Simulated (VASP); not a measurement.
Input of a VASP 6.6.1 run:

The input INCAR:

```
PREC = Accurate
ENCUT = 600
EDIFF = 1E-6
ISMEAR = 0
SIGMA = 0.1
LREAL = F
LASPH = T
NELM = 120
ALGO = Normal
ISIF = 2
LWAVE = F
LCHARG = F
GGA = PE
NBANDS = 46
GGA_COMPAT = F
```

Contents of KPOINTS:

```
Automatic mesh
0
Gamma
  10 10 4
```

The input POSCAR:

```
ZnCd3O4
1.0
    3.3743939711      0.0000000000      0.0000000000
    0.0000000000      3.3743939711      0.0000000000
    0.0000000000      0.0000000000      9.9870054029
Zn Cd O
1 3 4
Direct
    0.5000000000      0.5000000000      0.0000000000
    0.0000000000      0.0000000000      0.7668199884
    0.0000000000      0.0000000000      0.2331800116
    0.5000000000      0.5000000000      0.5000000000
    0.5000000000      0.0000000000      0.9007788470
    0.0000000000      0.5000000000      0.0992211530
    0.5000000000      0.0000000000      0.3665572143
    0.0000000000      0.5000000000      0.6334427857
```

Potentials or basis: VASP PAW PBE potentials, release 64 (Zn, Cd, O).

Run with:

```console
$ cat potpaw_PBE.64/Zn/POTCAR potpaw_PBE.64/Cd/POTCAR potpaw_PBE.64/O/POTCAR > POTCAR
$ mpirun -np 1 vasp_std > vasp.out
```

Problem. Predict the largest force.

Solution. 0.069 eV/Å.

Problem. Predict the band gap on the k mesh.

Solution. Zero (filled and empty bands touch).

Problem. What does it give for the pressure?

Solution. 13.1 GPa.

Forces in eV/Å, atoms in the order of the input:
```
Zn   0.000  0.000  0.000
Cd   0.000  0.000 -0.001
Cd   0.000  0.000  0.001
Cd   0.000  0.000  0.000
O    0.000  0.000  0.069
O    0.000  0.000 -0.069
O    0.000  0.000  0.001
O    0.000  0.000 -0.001
```

Caveat: the cell stands under pressure; semilocal functionals underestimate gaps, and a narrow one can read as zero.

The PBE single point behind this (8 atoms in its input) took 6.9 min (wall time) on one MPI rank of virtual AMD Turin. The host was shared with other jobs.
